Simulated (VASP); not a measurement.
Runs of VASP 6.6.1 on SnO2. The structure is that of space group P-6m2 (No. 187), or close to it. The cells are those of the table. 

| level | potentials or basis | cell | gap on the mesh (eV) | largest force (eV/Å) |
| --- | --- | --- | --- | --- |
| PBE | VASP PAW PBE potentials, release 64 (Sn_d, O) | a = 3.102, b = 3.102, c = 28.886 Å, angles 90.0, 90.0, 120.0°, 3 atoms | 0.62 | 0.07 |
| LDA | VASP PAW LDA potentials, release 64 (Sn_d, O) | a = 3.040, b = 3.040, c = 28.886 Å, angles 90.0, 90.0, 120.0°, 3 atoms | (b) | (a) |
| r2SCAN | VASP PAW PBE potentials, release 64 (Sn_d, O) | a = 3.062, b = 3.062, c = 28.886 Å, angles 90.0, 90.0, 120.0°, 3 atoms | 1.02 | 0.11 |
| PBE | VASP PAW PBE potentials, release 64 (Sn_d, O) | a = 3.062, b = 3.062, c = 28.886 Å, angles 90.0, 90.0, 120.0°, 3 atoms | 0.64 | 0.72 |
| PBEsol | VASP PAW PBE potentials, release 64 (Sn_d, O) | a = 3.065, b = 3.065, c = 28.886 Å, angles 90.0, 90.0, 120.0°, 3 atoms | 0.66 | 0.07 |

Alike in all rows: task single point; no spin polarisation; k mesh 12 × 12 × 1; cutoff (eV) 520; smearing fermi-dirac 0.02 eV.

**Question.** Estimate the missing entries.

**Answer.** (a) 0.09; (b) 0.63.

Caveats: spin-orbit coupling is left out, which moves the levels of the heavy elements; the PAW data sets were made with another functional, which shifts forces and pressure a little (some runs).

A k mesh can miss the band edges, and the runs leave out spin-orbit coupling on Sn.

Wall times with 3 atoms in the input: LDA single point, 72 s; PBEsol single point, 87 s; PBE single point (2 runs), 90 s to 1.7 min each; r2SCAN single point, 5.7 min. They ran on one MPI rank of AMD EPYC 9R45 (Zen 5). Launch command: `mpirun -np 1 vasp_std > vasp.out`. Each time covers all that its run computed. The hosts were shared with other jobs, which can slow a run.
